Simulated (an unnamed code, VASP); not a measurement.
## One calculation of FePt, two programs

```
CELL_PARAMETERS angstrom
2.66010 0.00000 0.00000
-1.33005 2.30372 0.00000
0.00000 0.00000 4.47632
ATOMIC_POSITIONS crystal
Fe 0.33333 0.66667 0.50000
Pt 0.66667 0.33333 0.00000
```

Alike in both runs: task relaxation of cell and atoms; functional PBE; k mesh 6 × 6 × 4; occupations gaussian, width 0.1 eV; collinear spin.

```csv
,VASP,unnamed code
version,VASP 6.6.1,unnamed code
potentials or method,"VASP PAW PBE potentials, release 64 (Fe, Pt)","scalar-relativistic, plane waves, PAW"
plane-wave cutoff (eV),600,420
valence electrons in the cell,18,34
```

VASP gave:

| Item | Value |
| --- | --- |
| gap on the k mesh at the Fermi level, each at its own relaxed structure (eV) | none |
| net moment per atom (μB) | 1.57 |
| size of the moment on the site where the two differ most (μB) | 2.88 |
| relaxed volume (Å³/atom) | 14.03 |
| relaxed length of the cell vector where the two differ most in proportion (Å) | 2.712 |

Task: Estimate the unnamed code's values.

Result: gap on the k mesh at the Fermi level, each at its own relaxed structure (eV): none; net moment per atom (μB): 1.57; size of the moment on the site where the two differ most (μB): 2.92; relaxed volume (Å³/atom): 14.06; relaxed length of the cell vector where the two differ most in proportion (Å): 2.716.

Site moments also hang on the region over which each program counts them. A gap of «none» marks a metal or a gap that the smearing closes. VASP's potentials hold 18 valence electrons a cell and the unnamed code's 34, so a difference there can come from the potentials and not from the codes.

The k mesh is coarse, so the values compare programs but aren't converged. Neither program's run includes spin-orbit coupling.

Run times:

|  | VASP | unnamed code |
| --- | --- | --- |
| wall time | not given | 33 s |
| run on | 1 core | 1 thread |
| processor | Intel Xeon 6975P-C (Granite Rapids) | Intel Xeon at 2.5 GHz (Skylake/Cascade Lake) |
| launch command | `mpirun -np 1 vasp_std > vasp.out` | `dft run input.yaml --threads 1 --pin off --max-ram 2560MiB --backend cpu --events-out ev --progress --plain --runs-dir out` |

Each time is that of a single run on a host shared with other jobs, which can slow it. The unnamed code's time covers its whole relaxation, of 5 steps. The unnamed code was a development build.
